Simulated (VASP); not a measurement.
# ScIr2 (Fd-3m) in VASP: single point with LDA

Aim: the single point of ScIr2 with LDA.

All numbers are computed with VASP 6.6.1; they aren't measurements. Logs are shortened: lines on timing, memory, paths and dates and some standing lists are left out, and cuts for length are marked.

**1. The cell of the first run**

The structure is cubic, space group Fd-3m (No. 227). The conventional cell has a = 7.348 Å, b = 7.348 Å, c = 7.348 Å, α = 90.00°, β = 90.00°, γ = 90.00°. Within 4.0 Å of Sc (site symmetry -43m) lie 12 Ir at 3.05 Å and 4 Sc at 3.18 Å. Ir (site symmetry -3m) has 6 Ir at 2.60 Å and 6 Sc at 3.05 Å within 3.4 Å.

**2. Single point, LDA**

Contents of INCAR:

```
SYSTEM = ScIr2
ALGO = Normal
EDIFF = 1E-6
ENCUT = 500
GGA_COMPAT = .False.
ISIF = 2
ISMEAR = 0
LASPH = .True.
LCHARG = .False.
LREAL = .False.
LWAVE = .False.
NBANDS = 38
NELM = 120
PREC = Accurate
SIGMA = 0.1
```

Contents of KPOINTS:

```
k-points
0
Gamma
  6 6 6
  0 0 0
```

Contents of POSCAR:

```
ScIr2
1.0
    5.1958210000      0.0000000000      0.0000000000
    2.5979105000      4.4997129795      0.0000000000
    2.5979105000      1.4999043265      4.2423700816
Sc Ir
2 4
Direct
    0.0000000000      0.0000000000      0.0000000000
    0.2500000000      0.2500000000      0.2500000000
    0.6250000000      0.6250000000      0.6250000000
    0.1250000000      0.6250000000      0.6250000000
    0.6250000000      0.6250000000      0.1250000000
    0.6250000000      0.1250000000      0.6250000000
```

Potentials or basis: VASP PAW LDA potentials, release 64 (Sc_sv, Ir).

Command:

```console
> cat potpaw_LDA.64/Sc_sv/POTCAR potpaw_LDA.64/Ir/POTCAR > POTCAR
> mpirun -np 1 vasp_std > vasp.out
```

OUTCAR:

```text
SYSTEM = ScIr2
   EDIFF = 1E-6
   ENCUT = 500
   ISIF = 2
   ISMEAR = 0
   LASPH = .True.
   LREAL = .False.
   NELM = 120
   PREC = Accurate

 ion  position               nearest neighbor table
   1  0.000  0.000  0.000-   5 3.05   6 3.05   3 3.05   4 3.05   3 3.05   4 3.05   3 3.05   4 3.05
                             5 3.05   5 3.05   6 3.05   6 3.05   2 3.18   2 3.18   2 3.18   2 3.18
   2  0.250  0.250  0.250-   5 3.05   6 3.05   4 3.05   3 3.05   3 3.05   4 3.05   4 3.05   3 3.05
                             5 3.05   5 3.05   6 3.05   6 3.05   1 3.18   1 3.18   1 3.18   1 3.18
   3  0.625  0.625  0.625-   6 2.60   6 2.60   5 2.60   5 2.60   4 2.60   4 2.60   1 3.05   2 3.05
                             1 3.05   2 3.05   1 3.05   2 3.05
   4  0.125  0.625  0.625-   6 2.60   6 2.60   5 2.60   5 2.60   3 2.60   3 2.60   2 3.05   1 3.05
                             2 3.05   1 3.05   2 3.05   1 3.05
   5  0.625  0.625  0.125-   6 2.60   6 2.60   4 2.60   3 2.60   3 2.60   4 2.60   2 3.05   1 3.05
                             1 3.05   2 3.05   1 3.05   2 3.05
   6  0.625  0.125  0.625-   5 2.60   5 2.60   3 2.60   4 2.60   3 2.60   4 2.60   1 3.05   2 3.05
                             1 3.05   2 3.05   1 3.05   2 3.05

  LATTYP: Found a face centered cubic cell.
 ALAT       =     7.3480005258

  Lattice vectors:

 A1 = (   5.1958210000,   0.0000000000,   0.0000000000)
 A2 = (   2.5979105000,   4.4997129795,   0.0000000000)
 A3 = (   2.5979105000,   1.4999043265,   4.2423700816)

Analysis of symmetry for initial positions (statically):
=====================================================================
 Subroutine PRICEL returns:
 Original cell was already a primitive cell.

 Routine SETGRP: Setting up the symmetry group for a
 face centered cubic supercell.

 Subroutine GETGRP returns: Found 48 space group operations
 (whereof 24 operations were pure point group operations)
 out of a pool of 48 trial point group operations.

The static configuration has the point symmetry T_d .
 The point group associated with its full space group is O_h .

Analysis of symmetry for dynamics (positions and initial velocities):
=====================================================================
 Subroutine PRICEL returns:
 Original cell was already a primitive cell.

 Routine SETGRP: Setting up the symmetry group for a
 face centered cubic supercell.

 Subroutine GETGRP returns: Found 48 space group operations
 (whereof 24 operations were pure point group operations)
 out of a pool of 48 trial point group operations.

The dynamic configuration has the point symmetry T_d .
 The point group associated with its full space group is O_h .

 Subroutine INISYM returns: Found 48 space group operations
 (whereof 24 operations are pure point group operations),
 and found     1 'primitive' translations

----------------------------------------------------------------------------------------

                                     Primitive cell

  volume of cell :      99.1854

  direct lattice vectors                    reciprocal lattice vectors
     5.195821000  0.000000000  0.000000000     0.192462365 -0.111118198 -0.078572432
     2.597910500  4.499712979  0.000000000     0.000000000  0.222236397 -0.078572432
     2.597910500  1.499904327  4.242370082     0.000000000  0.000000000  0.235717295

  length of vectors
     5.195821000  5.195821000  5.195821000     0.235717295  0.235717295  0.235717295

  position of ions in fractional coordinates (direct lattice)
     0.000000000  0.000000000  0.000000000
     0.250000000  0.250000000  0.250000000
     0.625000000  0.625000000  0.625000000
     0.125000000  0.625000000  0.625000000
     0.625000000  0.625000000  0.125000000
     0.625000000  0.125000000  0.625000000

  ion indices of the primitive-cell ions
   primitive index   ion index
                 1           1
                 2           2
                 3           3
                 4           4
                 5           5
                 6           6

----------------------------------------------------------------------------------------

 KPOINTS: k-points

Automatic generation of k-mesh.
 Grid dimensions read from file:
 generate k-points for:    6    6    6

 Generating k-lattice:

  Cartesian coordinates                     Fractional coordinates (reciprocal lattice)
     0.032077061 -0.018519700 -0.013095405     0.166666667  0.000000000  0.000000000
     0.000000000  0.037039399 -0.013095405     0.000000000  0.166666667  0.000000000
     0.000000000  0.000000000  0.039286216     0.000000000  0.000000000  0.166666667

  Length of vectors
     0.039286216  0.039286216  0.039286216

  Shift w.r.t. Gamma in fractional coordinates (k-lattice)
     0.000000000  0.000000000  0.000000000

 Subroutine IBZKPT returns following result:
 ===========================================

 Found     16 irreducible k-points:

 Following reciprocal coordinates:
            Coordinates               Weight
  0.000000  0.000000  0.000000      1.000000
  0.166667 -0.000000 -0.000000      8.000000
  0.333333  0.000000  0.000000      8.000000
  0.500000  0.000000 -0.000000      4.000000
  0.166667  0.166667 -0.000000      6.000000
  0.333333  0.166667  0.000000     24.000000
[... 8 lines left out ...]
 -0.333333  0.333333  0.166667     24.000000
 -0.333333  0.500000  0.166667     12.000000
   k-points           NKPTS =     16   k-points in BZ     NKDIM =     16   number of bands    NBANDS=     38
   number of dos      NEDOS =    301   number of ions     NIONS =      6
   total plane-waves  NPLWV =  64000
   dimension x,y,z NGX =    40 NGY =   40 NGZ =   40
   dimension x,y,z NGXF=    80 NGYF=   80 NGZF=   80
   ions per type =               2   4
   NGX,Y,Z   is equivalent  to a cutoff of  12.80, 12.80, 12.80 a.u.
   NGXF,Y,Z  is equivalent  to a cutoff of  25.60, 25.60, 25.60 a.u.
 SYSTEM =  ScIr2
   PREC   = accura    normal or accurate (medium, high low for compatibility)
   ISTART =      0    job   : 0-new  1-cont  2-samecut
   ICHARG =      2    charge: 1-file 2-atom 10-const
   ISPIN  =      1    spin polarized calculation?
   LNONCOLLINEAR =      F non collinear calculations
   LSORBIT =      F    spin-orbit coupling
   LASPH  =      T    aspherical Exc in radial PAW
   ENCUT  =  500.0 eV  36.75 Ry    6.06 a.u.   9.47  9.47  9.47*2*pi/ulx,y,z
   NELM   =    120;   NELMIN=  2; NELMDL= -5     # of ELM steps
   EDIFF  = 0.1E-05   stopping-criterion for ELM
   LREAL  =      F    real-space projection
   EDIFFG = 0.1E-04   stopping-criterion for IOM
   NSW    =      0    number of steps for IOM
   IBRION =     -1    ionic relax: 0-MD 1-quasi-New 2-CG
   NFREE  =      0    steps in history (QN), initial steepest desc. (CG)
   ISIF   =      2    stress and relaxation
   ISYM   =      2    0-nonsym 1-usesym 2-fastsym
   POTIM  = 0.5000    time-step for ionic-motion
   TEBEG  =    0.0;   TEEND  =   0.0 temperature during run
   PSTRESS=    0.0 pullay stress
   NELECT =      58.0000    total number of electrons
   NUPDOWN=      -1.0000    fix difference up-down
   EMIN   =  10.00;   EMAX   =-10.00  energy-range for DOS
   EFERMI =   0.00;   METHOD = LEGACY
   ISMEAR =     0;   SIGMA  =   0.10  broadening in eV -4-tet -1-fermi 0-gaus
   EFERMI_NEDOS =   21; number of points for ismear=-14 and -15
   IALGO  =     38    algorithm
   IMIX   =      4    mixing-type and parameters
     AMIX     =   0.40;   BMIX     =  1.00
     AMIX_MAG =   1.60;   BMIX_MAG =  1.00
  volume/ion in A,a.u.               =      16.53       111.56
  Fermi-wavevector in a.u.,A,eV,Ry     =   1.368994  2.587024 25.499297  1.874145
  Thomas-Fermi vector in A             =   2.494909
   LORBIT       =      0    0 simple, 1 ext, 2 COOP (PROOUT), +10 PAW based schemes
   GGA     = CA    functional components
   LHFCALC =     F    Hartree Fock is set to
   AEXX    =    0.0000 exact exchange contribution
   IVDW    =     0    specifies the selected vdW correction
   LEPSILON=     F    determine dielectric tensor
   LRPA    =     F    only Hartree local field effects (RPA)
 non-spin polarized calculation
 Gauss-broadening in eV      SIGMA  =   0.10
  energy-cutoff  :      500.00
  volume of cell :       99.19
 maximum number of plane-waves:      2565
 NGX is ok and might be reduce to    40

 number of electron      58.0000004 magnetization

 Free energy of the ion-electron system (eV)
  ---------------------------------------------------
  ext. energy  EPLUGINS =         0.00000000
  ---------------------------------------------------
  free energy    TOTEN  =       -59.15467171 eV

  energy without entropy =      -59.12768492  energy(sigma->0) =      -59.14117831

 E-fermi :   7.5051     XC(G=0): -12.7117

 val. band max:        7.4781690653   @ k =   0.1667   0.1667  -0.0000
 cond. band min:       7.5053133660   @ k =  -0.1667   0.1667   0.0000
 fundamental gap:      0.0271443008
 Fermi energy:         7.5051030267

 k-point     1 :       0.0000    0.0000    0.0000
  band No.  band energies     occupation
      1     -41.5766      2.00000
      2     -41.5187      2.00000
      3     -20.5986      2.00000
      4     -20.5986      2.00000
      5     -20.5986      2.00000
      6     -20.4499      2.00000
[... 30 lines left out ...]
     37      10.0681      0.00000
     38      10.0681      0.00000

 k-point     2 :       0.1667   -0.0000   -0.0000
  band No.  band energies     occupation
      1     -41.5736      2.00000
      2     -41.5216      2.00000
      3     -20.6016      2.00000
      4     -20.6016      2.00000
      5     -20.5959      2.00000
      6     -20.4542      2.00000
[... 30 lines left out ...]
     37      10.0679      0.00000
     38      10.2252      0.00000
[... 531 lines left out ...]
     37       9.9998      0.00000
     38      10.2927      0.00000

 k-point    16 :      -0.3333    0.5000    0.1667
  band No.  band energies     occupation
      1     -41.5474      2.00000
      2     -41.5474      2.00000
      3     -20.6281      2.00000
      4     -20.6281      2.00000
      5     -20.5249      2.00000
      6     -20.5249      2.00000
[... 30 lines left out ...]
     37      10.3779      0.00000
     38      10.4329      0.00000

------------------------ aborting loop because EDIFF is reached ----------------------------------------

  FORCE on cell =-STRESS in cart. coord.  units (eV):
  Direction    XX          YY          ZZ          XY          YZ          ZX
  --------------------------------------------------------------------------------------
  -------------------------------------------------------------------------------------
  Total       -3.5460341     -3.5460341     -3.5460341      0.0000000     -0.0000000      0.0000000
  in kB      -57.2803867    -57.2803867    -57.2803867      0.0000000     -0.0000000      0.0000000
  external PRESSURE =     -57.2803867 kB  Pullay stress =       0.0000000 kB

 VOLUME and BASIS-vectors are now :
 -----------------------------------------------------------------------------
  energy-cutoff  :      500.00
  volume of cell :       99.19
      direct lattice vectors                 reciprocal lattice vectors
     5.195821000  0.000000000  0.000000000     0.192462365 -0.111118198 -0.078572432
     2.597910500  4.499712979  0.000000000     0.000000000  0.222236397 -0.078572432
     2.597910500  1.499904327  4.242370082     0.000000000  0.000000000  0.235717295

 POSITION                                       TOTAL-FORCE (eV/Angst)
 -----------------------------------------------------------------------------------
      0.00000      0.00000      0.00000        -0.000000     -0.000000     -0.000000
      2.59791      1.49990      1.06059         0.000000      0.000000      0.000000
      6.49478      3.74976      2.65148         0.000000      0.000000      0.000000
      3.89687      3.74976      2.65148         0.000000      0.000000      0.000000
      5.19582      2.99981      0.53030         0.000000      0.000000      0.000000
      5.19582      1.49990      2.65148         0.000000      0.000000      0.000000
 -----------------------------------------------------------------------------------
    total drift:                                0.000000      0.000000      0.000000

  FREE ENERGIE OF THE ION-ELECTRON SYSTEM (eV)
  ---------------------------------------------------
  free  energy   TOTEN  =       -59.1546717057 eV

  energy  without entropy=      -59.1276849226  energy(sigma->0) =      -59.14117831
```

Wall time 2.3 min (1 thread of Intel Xeon 8481C, shared host); peak memory 0.22 GiB.

What came out:

```yaml
Free_energy: -59.1547 eV
Pressure: -5.7 GPa
Band_gap_on_the_k_mesh: zero (bands 29 and 30 overlap by 0.62 eV)
```

Levels at points of the mesh, in eV from the Fermi level:
```
           k point  band 25  band 26  band 27  band 28  band 29  band 30  band 31  band 32  band 33  band 34
(0.00, 0.00, 0.00)    -0.60    -0.60    -0.55    -0.55    -0.26    -0.26    -0.26     1.34     2.00     2.00
(0.50, 0.00, 0.00)    -0.83    -0.83    -0.72    -0.28    -0.28     0.84     0.84     1.02     1.02     1.08
(0.50, 0.50, 0.00)    -2.63    -2.63    -0.68    -0.68    -0.54    -0.54     0.45     0.45     1.84     1.84
```

Caveat: the cell stands under tension; spin-orbit coupling is left out, which moves the levels of the heavy elements.

The gap in the log of VASP goes by the Fermi energy; the results here count the filled bands.